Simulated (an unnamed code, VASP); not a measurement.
# SnO2 in VASP and in the unnamed code

```
Sn O
1.0
    -4.78800   -4.86658    3.24090
    -4.78800    4.86658    3.24090
    -9.57601    0.00000   -6.48180
Sn O
16 32
Direct
  0.75000 0.25000 0.75000
  0.00000 0.50000 0.50000
  0.25000 0.75000 0.75000
  0.25000 0.75000 0.25000
  0.50000 0.00000 0.00000
  0.50000 0.00000 0.50000
  0.75000 0.25000 0.25000
  0.00000 0.50000 0.00000
  0.00000 0.00000 0.00000
  0.25000 0.25000 0.75000
  0.50000 0.50000 0.00000
  0.50000 0.50000 0.50000
  0.75000 0.75000 0.25000
  0.75000 0.75000 0.75000
  0.00000 0.00000 0.50000
  0.25000 0.25000 0.25000
  0.76652 0.08756 0.92704
  0.01652 0.33756 0.67704
  0.26652 0.58756 0.92704
  0.26652 0.58756 0.42704
  0.51652 0.83756 0.17704
  0.51652 0.83756 0.67704
  0.76652 0.08756 0.42704
  0.01652 0.33756 0.17704
  0.83756 0.01651 0.67704
  0.08756 0.26652 0.42704
  0.33756 0.51651 0.67704
  0.33756 0.51651 0.17704
  0.58756 0.76651 0.92704
  0.58756 0.76651 0.42704
  0.83756 0.01651 0.17704
  0.08756 0.26652 0.92704
  0.66244 0.48348 0.82296
  0.91244 0.73349 0.57296
  0.16244 0.98349 0.82296
  0.16244 0.98349 0.32296
  0.41244 0.23348 0.07296
  0.41244 0.23348 0.57296
  0.66244 0.48348 0.32296
  0.91244 0.73349 0.07296
  0.48348 0.16244 0.82296
  0.73348 0.41244 0.57296
  0.98349 0.66244 0.82296
  0.98348 0.66244 0.32296
  0.23348 0.91244 0.07296
  0.23348 0.91244 0.57296
  0.48348 0.16244 0.32296
  0.73349 0.41244 0.07296
```

Alike in both runs: task single point; functional PBE; k mesh 2 × 2 × 1; occupations gaussian, width 0.05 eV; no spin polarisation.

|  | VASP | unnamed code |
| --- | --- | --- |
| version | VASP 6.6.1 | unnamed code |
| potentials or method | VASP PAW PBE potentials, release 64 (Sn_d, O) | scalar-relativistic, plane waves, PAW |
| plane-wave cutoff (eV) | 520 | 420 |
| valence electrons in the cell | 416 | 416 |

VASP gave:

```
gap on the k mesh at the Fermi level (eV) : 0.79
rms of the force components (eV/Å)        : 0.024
```

**Question.** What did the unnamed code give for the same quantities?

**Answer.** gap on the k mesh at the Fermi level (eV): 0.80; rms of the force components (eV/Å): 0.029.

Atom by atom the forces differ by 0.009 eV/Å (rms over components). With one functional, cell and mesh, what is left measures potentials, basis and numerics. The unnamed code's warnings: structure snapped to symmetry.

The k mesh is coarse, so the values compare programs but aren't converged.

Time and hardware:

- unnamed code: 6.7 s of wall time on 4 threads of an AMD EPYC 7R43 (Zen 3), started by `dft run input.yaml --threads 4 --pin off --max-ram 10240MiB --backend cpu --events-out ev --progress --plain --runs-dir out`.

Each run was timed once on a host shared with other jobs, which can slow it. A time includes anything else that the run computed. The unnamed code was a development build. These times show the scale of the cost.
